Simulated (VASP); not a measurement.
# V (Fd-3m) in VASP: further runs

Runs on V. Level: LDA. Tasks: single point.

Program: VASP 6.6.1. These are calculated values, not measurements. Logs are shortened: lines on timing, memory, paths and dates and some standing lists are left out, and cuts for length are marked.

## (1) The cell of the first run

The structure is cubic, space group Fd-3m (No. 227). The conventional cell has a = 3.904 Å, b = 3.904 Å, c = 3.904 Å, α = 90.00°, β = 90.00°, γ = 90.00°. Within 2.2 Å of V (site symmetry -43m) lie 4 V at 1.69 Å.

This isn't the form of V at room conditions, which is bcc.

## (2) Single point, LDA (7.44 Å³/atom)

Input file INCAR:

```
SYSTEM = V
ALGO     = Normal         ! electronic algorithm
EDIFF    = 1E-6           ! SCF threshold, eV
ENCUT    = 500            ! plane-wave cutoff, eV
GGA_COMPAT= .False.      
ISIF     = 2              ! what is computed and relaxed
ISMEAR   = -1             ! smearing method
LASPH    = .True.         ! aspherical terms in the spheres
LCHARG   = .False.        ! write CHGCAR
LREAL    = .False.        ! projectors in reciprocal space
LWAVE    = .False.        ! write WAVECAR
NBANDS   = 20             ! bands
NELM     = 120            ! most SCF steps
PREC     = Accurate       ! precision mode
SIGMA    = 0.05           ! smearing width, eV
```

Input file KPOINTS:

```
k-points
0
Gamma
  13 13 13
  0 0 0
```

Input file POSCAR:

```
V
1.0
    0.0000000000      1.9519859340      1.9519859340
    1.9519859340      0.0000000000      1.9519859340
    1.9519859340      1.9519859340      0.0000000000
V
2
Direct
   -0.1250000000     -0.1250000000     -0.1250000000
    0.1250000000      0.1250000000      0.1250000000
```

Potentials or basis: VASP PAW LDA potentials, release 64 (V_sv).

Run with:

```sh
$ cat potpaw_LDA.64/V_sv/POTCAR > POTCAR
$ mpirun -np 1 vasp_std > vasp.out
```

OUTCAR:

```text
SYSTEM = V
   EDIFF = 1E-6
   ENCUT = 500
   ISIF = 2
   ISMEAR = -1
   LASPH = .True.
   LREAL = .False.
   NELM = 120
   PREC = Accurate

 ion  position               nearest neighbor table
   1  0.875  0.875  0.875-   2 1.69   2 1.69   2 1.69   2 1.69
   2  0.125  0.125  0.125-   1 1.69   1 1.69   1 1.69   1 1.69

  LATTYP: Found a face centered cubic cell.
 ALAT       =     3.9039718680

  Lattice vectors:

 A1 = (   0.0000000000,   1.9519859340,   1.9519859340)
 A2 = (   1.9519859340,   0.0000000000,   1.9519859340)
 A3 = (   1.9519859340,   1.9519859340,   0.0000000000)

Analysis of symmetry for initial positions (statically):
=====================================================================
 Subroutine PRICEL returns:
 Original cell was already a primitive cell.

 Routine SETGRP: Setting up the symmetry group for a
 face centered cubic supercell.

 Subroutine GETGRP returns: Found 48 space group operations
 (whereof 12 operations were pure point group operations)
 out of a pool of 48 trial point group operations.

The static configuration has the point symmetry D_3d.
 The point group associated with its full space group is O_h .

Analysis of symmetry for dynamics (positions and initial velocities):
=====================================================================
 Subroutine PRICEL returns:
 Original cell was already a primitive cell.

 Routine SETGRP: Setting up the symmetry group for a
 face centered cubic supercell.

 Subroutine GETGRP returns: Found 48 space group operations
 (whereof 12 operations were pure point group operations)
 out of a pool of 48 trial point group operations.

The dynamic configuration has the point symmetry D_3d.
 The point group associated with its full space group is O_h .

 Subroutine INISYM returns: Found 48 space group operations
 (whereof 12 operations are pure point group operations),
 and found     1 'primitive' translations

----------------------------------------------------------------------------------------

                                     Primitive cell

  volume of cell :      14.8751

  direct lattice vectors                    reciprocal lattice vectors
     0.000000000  1.951985934  1.951985934    -0.256149387  0.256149387  0.256149387
     1.951985934  0.000000000  1.951985934     0.256149387 -0.256149387  0.256149387
     1.951985934  1.951985934  0.000000000     0.256149387  0.256149387 -0.256149387

  length of vectors
     2.760524981  2.760524981  2.760524981     0.443663752  0.443663752  0.443663752

  position of ions in fractional coordinates (direct lattice)
     0.875000000  0.875000000  0.875000000
     0.125000000  0.125000000  0.125000000

  ion indices of the primitive-cell ions
   primitive index   ion index
                 1           1
                 2           2

----------------------------------------------------------------------------------------

 KPOINTS: k-points

Automatic generation of k-mesh.
 Grid dimensions read from file:
 generate k-points for:   13   13   13

 Generating k-lattice:

  Cartesian coordinates                     Fractional coordinates (reciprocal lattice)
    -0.019703799  0.019703799  0.019703799     0.076923077  0.000000000  0.000000000
     0.019703799 -0.019703799  0.019703799     0.000000000  0.076923077  0.000000000
     0.019703799  0.019703799 -0.019703799     0.000000000  0.000000000  0.076923077

  Length of vectors
     0.034127981  0.034127981  0.034127981

  Shift w.r.t. Gamma in fractional coordinates (k-lattice)
     0.000000000  0.000000000  0.000000000

 Subroutine IBZKPT returns following result:
 ===========================================

 Found     84 irreducible k-points:

 Following reciprocal coordinates:
            Coordinates               Weight
  0.000000  0.000000  0.000000      1.000000
  0.076923  0.000000  0.000000      8.000000
  0.153846  0.000000  0.000000      8.000000
  0.230769  0.000000  0.000000      8.000000
  0.307692  0.000000  0.000000      8.000000
  0.384615  0.000000  0.000000      8.000000
[... 16 lines left out ...]
  0.384615  0.153846  0.000000     24.000000
  0.461538  0.153846  0.000000     24.000000
 [... further k-points ...]
   k-points           NKPTS =     84   k-points in BZ     NKDIM =     84   number of bands    NBANDS=     20
   number of dos      NEDOS =    301   number of ions     NIONS =      2
   total plane-waves  NPLWV =   8000
   dimension x,y,z NGX =    20 NGY =   20 NGZ =   20
   dimension x,y,z NGXF=    40 NGYF=   40 NGZF=   40
   ions per type =               2
   NGX,Y,Z   is equivalent  to a cutoff of  12.04, 12.04, 12.04 a.u.
   NGXF,Y,Z  is equivalent  to a cutoff of  24.09, 24.09, 24.09 a.u.
 SYSTEM =  V
   PREC   = accura    normal or accurate (medium, high low for compatibility)
   ISTART =      0    job   : 0-new  1-cont  2-samecut
   ICHARG =      2    charge: 1-file 2-atom 10-const
   ISPIN  =      1    spin polarized calculation?
   LNONCOLLINEAR =      F non collinear calculations
   LSORBIT =      F    spin-orbit coupling
   LASPH  =      T    aspherical Exc in radial PAW
   ENCUT  =  500.0 eV  36.75 Ry    6.06 a.u.   5.03  5.03  5.03*2*pi/ulx,y,z
   NELM   =    120;   NELMIN=  2; NELMDL= -5     # of ELM steps
   EDIFF  = 0.1E-05   stopping-criterion for ELM
   LREAL  =      F    real-space projection
   EDIFFG = 0.1E-04   stopping-criterion for IOM
   NSW    =      0    number of steps for IOM
   IBRION =     -1    ionic relax: 0-MD 1-quasi-New 2-CG
   NFREE  =      0    steps in history (QN), initial steepest desc. (CG)
   ISIF   =      2    stress and relaxation
   ISYM   =      2    0-nonsym 1-usesym 2-fastsym
   POTIM  = 0.5000    time-step for ionic-motion
   TEBEG  =    0.0;   TEEND  =   0.0 temperature during run
   PSTRESS=    0.0 pullay stress
   NELECT =      26.0000    total number of electrons
   NUPDOWN=      -1.0000    fix difference up-down
   EMIN   =  10.00;   EMAX   =-10.00  energy-range for DOS
   EFERMI =   0.00;   METHOD = LEGACY
   ISMEAR =    -1;   SIGMA  =   0.05  broadening in eV -4-tet -1-fermi 0-gaus
   EFERMI_NEDOS =   21; number of points for ismear=-14 and -15
   IALGO  =     38    algorithm
   IMIX   =      4    mixing-type and parameters
     AMIX     =   0.40;   BMIX     =  1.00
     AMIX_MAG =   1.60;   BMIX_MAG =  1.00
  volume/ion in A,a.u.               =       7.44        50.19
  Fermi-wavevector in a.u.,A,eV,Ry     =   1.972026  3.726588 52.911504  3.888886
  Thomas-Fermi vector in A             =   2.994403
   LORBIT       =      0    0 simple, 1 ext, 2 COOP (PROOUT), +10 PAW based schemes
   GGA     = CA    functional components
   LHFCALC =     F    Hartree Fock is set to
   AEXX    =    0.0000 exact exchange contribution
   IVDW    =     0    specifies the selected vdW correction
   LEPSILON=     F    determine dielectric tensor
   LRPA    =     F    only Hartree local field effects (RPA)
 non-spin polarized calculation
  energy-cutoff  :      500.00
  volume of cell :       14.88
 maximum number of plane-waves:       388
   NGX =  9   NGY =  9   NGZ =  9

 number of electron      25.9999984 magnetization

 Free energy of the ion-electron system (eV)
  ---------------------------------------------------
  ext. energy  EPLUGINS =         0.00000000
  ---------------------------------------------------
  free energy    TOTEN  =        -2.86291109 eV

  energy without entropy =       -2.85395886  energy(sigma->0) =       -2.85843497

 E-fermi :  19.9308     XC(G=0): -16.3791

 val. band max:       19.8996299317   @ k =  -0.4615   0.2308   0.0769
 cond. band min:      20.0107183444   @ k =  -0.3077   0.3077   0.0000
 fundamental gap:      0.1110884127
 Fermi energy:        19.9307714381

 k-point     1 :       0.0000    0.0000    0.0000
  band No.  band energies     occupation
      1     -47.7882      2.00000
      2     -39.7425      2.00000
      3     -21.2432      2.00000
      4     -21.2432      2.00000
      5     -21.2432      2.00000
      6     -15.9544      2.00000
[... 12 lines left out ...]
     19      28.5515      0.00000
     20      37.2062      0.00000

 k-point     2 :       0.0769    0.0000    0.0000
  band No.  band energies     occupation
      1     -47.7178      2.00000
      2     -39.8632      2.00000
      3     -21.3055      2.00000
      4     -21.3055      2.00000
      5     -21.2444      2.00000
      6     -15.8865      2.00000
[... 12 lines left out ...]
     19      28.5395      0.00000
     20      36.1672      0.00000

 k-point     3 :       0.1538    0.0000    0.0000
  band No.  band energies     occupation
      1     -47.5123      2.00000
      2     -40.2049      2.00000
      3     -21.4681      2.00000
      4     -21.4681      2.00000
      5     -21.2583      2.00000
      6     -15.6811      2.00000
[... 12 lines left out ...]
     19      28.4910      0.00000
     20      35.2869      0.00000

 k-point     4 :       0.2308    0.0000    0.0000
  band No.  band energies     occupation
      1     -47.1908      2.00000
      2     -40.7128      2.00000
      3     -21.6784      2.00000
      4     -21.6784      2.00000
      5     -21.3043      2.00000
      6     -15.3637      2.00000
[... 12 lines left out ...]
     19      28.3744      0.00000
     20      34.8546      0.00000

 k-point     5 :       0.3077    0.0000    0.0000
  band No.  band energies     occupation
      1     -46.7922      2.00000
      2     -41.3023      2.00000
      3     -21.8822      2.00000
      4     -21.8822      2.00000
      5     -21.3800      2.00000
      6     -15.0775      2.00000
[... 12 lines left out ...]
     19      28.1558      0.00000
     20      34.1744      0.00000

 k-point     6 :       0.3846    0.0000    0.0000
  band No.  band energies     occupation
      1     -46.3913      2.00000
      2     -41.8565      2.00000
      3     -22.0389      2.00000
      4     -22.0389      2.00000
      5     -21.4588      2.00000
      6     -14.8537      2.00000
[... 12 lines left out ...]
     19      27.8268      0.00000
     20      32.5467      0.00000

 k-point     7 :       0.4615    0.0000    0.0000
  band No.  band energies     occupation
      1     -46.1185      2.00000
      2     -42.2144      2.00000
      3     -22.1233      2.00000
      4     -22.1233      2.00000
      5     -21.5087      2.00000
      6     -14.7321      2.00000
[... 12 lines left out ...]
     19      27.4902      0.00000
     20      30.7804      0.00000
[... 277 lines left out ...]
 k-point    20 :       0.1538    0.1538    0.0000
  band No.  band energies     occupation
      1     -47.4146      2.00000
      2     -40.3615      2.00000
      3     -21.7546      2.00000
      4     -21.7546      2.00000
      5     -20.7287      2.00000
      6     -16.2490      2.00000
[... 12 lines left out ...]
     19      29.0725      0.00000
     20      34.7520      0.00000

 k-point    21 :       0.2308    0.1538    0.0000
  band No.  band energies     occupation
      1     -47.1681      2.00000
      2     -40.7452      2.00000
      3     -21.9953      2.00000
      4     -21.9730      2.00000
      5     -20.5235      2.00000
      6     -16.3019      2.00000
[... 12 lines left out ...]
     19      29.0997      0.00000
     20      34.5503      0.00000

 k-point    22 :       0.3077    0.1538    0.0000
  band No.  band energies     occupation
      1     -46.8159      2.00000
      2     -41.2647      2.00000
      3     -22.2855      2.00000
      4     -22.1708      2.00000
      5     -20.3818      2.00000
      6     -16.2012      2.00000
[... 12 lines left out ...]
     19      28.9619      0.00000
     20      34.6479      0.00000

 k-point    23 :       0.3846    0.1538    0.0000
  band No.  band energies     occupation
      1     -46.4034      2.00000
      2     -41.8350      2.00000
      3     -22.5795      2.00000
      4     -22.3098      2.00000
      5     -20.3058      2.00000
      6     -15.9951      2.00000
[... 12 lines left out ...]
     19      28.6042      0.00000
     20      33.8757      0.00000

 k-point    24 :       0.4615    0.1538    0.0000
  band No.  band energies     occupation
      1     -46.0203      2.00000
      2     -42.3325      2.00000
      3     -22.8187      2.00000
      4     -22.3685      2.00000
      5     -20.2894      2.00000
      6     -15.7601      2.00000
[... 12 lines left out ...]
     19      27.9908      0.00000
     20      31.8974      0.00000

 [... further k-points ...]

------------------------ aborting loop because EDIFF is reached ----------------------------------------

  FORCE on cell =-STRESS in cart. coord.  units (eV):
  Direction    XX          YY          ZZ          XY          YZ          ZX
  --------------------------------------------------------------------------------------
  -------------------------------------------------------------------------------------
  Total       43.3510743     43.3510743     43.3510743     -0.0000000     -0.0000000      0.0000000
  in kB     4669.2851836   4669.2851836   4669.2851836     -0.0000000     -0.0000000      0.0000000
  external PRESSURE =    4669.2851836 kB  Pullay stress =       0.0000000 kB

 VOLUME and BASIS-vectors are now :
 -----------------------------------------------------------------------------
  energy-cutoff  :      500.00
  volume of cell :       14.88
      direct lattice vectors                 reciprocal lattice vectors
     0.000000000  1.951985934  1.951985934    -0.256149387  0.256149387  0.256149387
     1.951985934  0.000000000  1.951985934     0.256149387 -0.256149387  0.256149387
     1.951985934  1.951985934  0.000000000     0.256149387  0.256149387 -0.256149387

 POSITION                                       TOTAL-FORCE (eV/Angst)
 -----------------------------------------------------------------------------------
      3.41598      3.41598      3.41598         0.000000     -0.000000      0.000000
      0.48800      0.48800      0.48800        -0.000000      0.000000     -0.000000
 -----------------------------------------------------------------------------------
    total drift:                                0.000000     -0.000000     -0.000000

  FREE ENERGIE OF THE ION-ELECTRON SYSTEM (eV)
  ---------------------------------------------------
  free  energy   TOTEN  =        -2.8629110855 eV

  energy  without entropy=       -2.8539588597  energy(sigma->0) =       -2.85843497
```

Run time: 35 s. Hardware: 1 thread of Intel Xeon 8259CL, shared host; peak memory 0.13 GiB.

What came out:

```
Free energy            : -2.8629 eV
Pressure               : 466.9 GPa
Band gap on the k mesh : zero (bands 13 and 14 overlap by 2.78 eV)
```

Caveat: atoms lie so close that the PAW spheres overlap strongly, which falsifies energies and pressures; the cell stands under pressure.

(Part 1 of 2 ends here.)

The gap in the log of VASP goes by the Fermi energy; the results here count the filled bands.